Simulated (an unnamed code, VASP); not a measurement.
# MnO2 in VASP and in the unnamed code

```
CELL_PARAMETERS angstrom
1.43789 0.83017 4.61429
-1.43789 0.83017 4.61429
0.00000 -1.66034 4.61429
ATOMIC_POSITIONS crystal
Mn 0.00000 0.00000 0.00000
O 0.26436 0.26436 0.26436
O 0.73564 0.73564 0.73564
```

Alike in both runs: task single point; functional PBEsol; k mesh 12 × 12 × 12; collinear spin; Hubbard terms Mn d U = 3.5 eV.

|  | VASP | unnamed code |
| --- | --- | --- |
| version | VASP 6.6.1 | unnamed code |
| potentials or method | VASP PAW PBE potentials, release 64 (Mn_pv, O), cutoff 520 eV | plane waves, PAW |
| occupations | fermi-dirac, width 0.1 eV | fermi-dirac |
| valence electrons in the cell | 25 | 27 |

The unnamed code gave:

```
pressure (GPa)                                                : -0.9
traceless stress, the component that is largest in VASP (GPa) : -0.28
net moment per atom (μB)                                      : 1.00
size of the moment on the site where the two differ most (μB) : 2.76
```

Question: What did VASP give for the same quantities?

Answer: Pressure (GPa): -0.2; traceless stress, the component that is largest in VASP (GPa): -0.23; net moment per atom (μB): 1.00; size of the moment on the site where the two differ most (μB): 3.15.

VASP's potentials were made for PBE, not for PBEsol. Site moments also hang on the region over which each program counts them. The programs project onto different local orbitals, so the same U acts differently, and such runs can settle in different states. VASP's potentials hold 25 valence electrons a cell and the unnamed code's 27, so a difference there can come from the potentials and not from the codes.
